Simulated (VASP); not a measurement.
Wanted: the native input for a VASP 6.6.1 run.

```
Task                               : single point
Functional                         : HSE06
Potentials or basis                : VASP PAW PBE potentials, release 64 (P, As)
Cutoff                             : 400 eV
k mesh                             : 6 × 6 × 1
Occupations                        : gaussian, width 0.01 eV
Spin                               : no spin polarisation
Dipole correction                  : yes
Grid for exact exchange (PRECFOCK) : Normal
Further INCAR settings             : ALGO = Normal; EDIFF = 1e-06; NBANDS = 12
Share of exact exchange            : 0.25
Screening parameter                : 0.2079 1/Å
```

AsP, a slab with vacuum:

```
P As
1.0
     3.48500    0.00000    0.00000
    -1.74250    2.97350    0.00000
     0.00000    0.00000   26.28277
P As
1 1
Direct
  0.33294 0.66588 0.32242
  0.66706 0.33412 0.37162
```

This cell differs from its parent crystal: uniaxial x strain +1.5%.

These files were run (other wordings do the same):

POSCAR

```
AsP
1.0
    3.4850021633      0.0000000000      0.0000000000
   -1.7425010816      2.9734979366      0.0000000000
    0.0000000000      0.0000000000     26.2827734898
P As
1 1
Direct
    0.3329378682      0.6658757365      0.3224197433
    0.6670621318      0.3341242635      0.3716237050
```

INCAR.step1

```
SYSTEM = AsP
PREC = Accurate
ENCUT = 400
EDIFF = 1E-5
ISMEAR = 0
SIGMA = 0.01
LREAL = .False.
LASPH = .True.
NELM = 120
ALGO = Normal
ISIF = 2
LWAVE = .True.
LDIPOL = .True.
IDIPOL = 3
DIPOL = 0.5 0.5 0.347
NBANDS = 12
GGA = PE
GGA_COMPAT = .False.
NELMDL = -8
```

INCAR.step2

```
SYSTEM = AsP
PREC = Accurate
ENCUT = 400
EDIFF = 1E-6
ISMEAR = 0
SIGMA = 0.01
LREAL = .False.
LASPH = .True.
NELM = 120
ALGO = Normal
ISIF = 2
LWAVE = .False.
LCHARG = .True.
LDIPOL = .True.
IDIPOL = 3
DIPOL = 0.5 0.5 0.347
GGA = PE
LHFCALC = .True.
HFSCREEN = 0.2079
PRECFOCK = Normal
LELF = .True.
LVHAR = .True.
LVACPOTAV = .True.
NBANDS = 12
ISTART = 1
GGA_COMPAT = .False.
```

KPOINTS

```
Automatic mesh
0
Gamma
  6 6 1
  0 0 0
```

Potentials or basis: VASP PAW PBE potentials, release 64 (P, As).

Command:

```console
$ cat potpaw_PBE.64/P/POTCAR potpaw_PBE.64/As/POTCAR > POTCAR
$ cp INCAR.step1 INCAR
$ mpirun -np 1 vasp_std > vasp.out
$ cp INCAR.step2 INCAR
$ mpirun -np 1 vasp_std > vasp.out
```

It gave:

```json
{
 "Largest force": "0.166 eV/Å",
 "Band gap on the k mesh": "2.50 eV (least direct gap 2.89 eV)"
}
```

Caveat: the cell differs from its parent crystal (uniaxial x strain +1.5%); the PAW data sets were made with another functional, which shifts forces and pressure a little.

Run time: 42 min on 1 thread of Intel Xeon 8259CL (shared host), peak memory 0.39 GiB.
